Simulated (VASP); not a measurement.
V: electric field gradients with PBE

V:

```
V
1.0
    -1.51300    1.51300    1.46761
     1.51300   -1.51300    1.46761
     1.51300    1.51300   -1.46761
V
1
Direct
  0.00000 0.00000 0.00000
```

This cell differs from its parent crystal: zz strain of -3 %.

* Program: VASP 6.6.1
* Task: electric field gradients
* Functional: PBE
* Potentials or basis: VASP PAW PBE potentials, release 64 (V_sv)
* Cutoff: 520 eV
* k mesh: 19 × 19 × 19
* Occupations: fermi-dirac, width 0.03 eV
* Spin: collinear spin, ferromagnetic start
* Starting moments: [1.5] μB
* Dipole correction: no
* Further INCAR settings: ALGO = Normal; EDIFF = 1e-08; NBANDS = 16

- Pressure: 0.5 GPa
- Net moment: 0.00 μB per cell
- Largest electric field gradient by atom: V -2.2 V/Å²
- Valence electrons inside the program's atomic spheres: V 11.66

Stress tensor (GPa, compression positive):
```
-0.80  0.00  0.00
 0.00 -0.80  0.00
 0.00  0.00  2.96
```

Levels at points of the mesh, in eV from the Fermi level:
Spin up:
```
           k point  band 4  band 5  band 6  band 7  band 8  band 9
(0.00, 0.00, 0.00)  -37.01   -6.59    0.25    0.50    0.50    2.28
```
Spin down:
| k point | band 4 | band 5 | band 6 | band 7 | band 8 | band 9 |
| --- | --- | --- | --- | --- | --- | --- |
| (0.00, 0.00, 0.00) | -37.01 | -6.59 | 0.25 | 0.50 | 0.50 | 2.28 |

Electric field gradients, principal values (V/Å²):
| atom | least | middle | greatest (by size) |
| --- | --- | --- | --- |
| 1 V | 1.118 | 1.123 | -2.242 |

Wall time 2 min on 1 thread of Intel(R) Xeon(R) Platinum 8559C (Emerald Rapids), on a shared host, peak memory 0.27 GiB.

Caveat: the cell differs from its parent crystal (zz strain of -3 %); the moments typed at the start vanished in this run; without QUAD_EFG the Cq values of the log hold for a quadrupole moment of 1 mb, not for the nuclei.
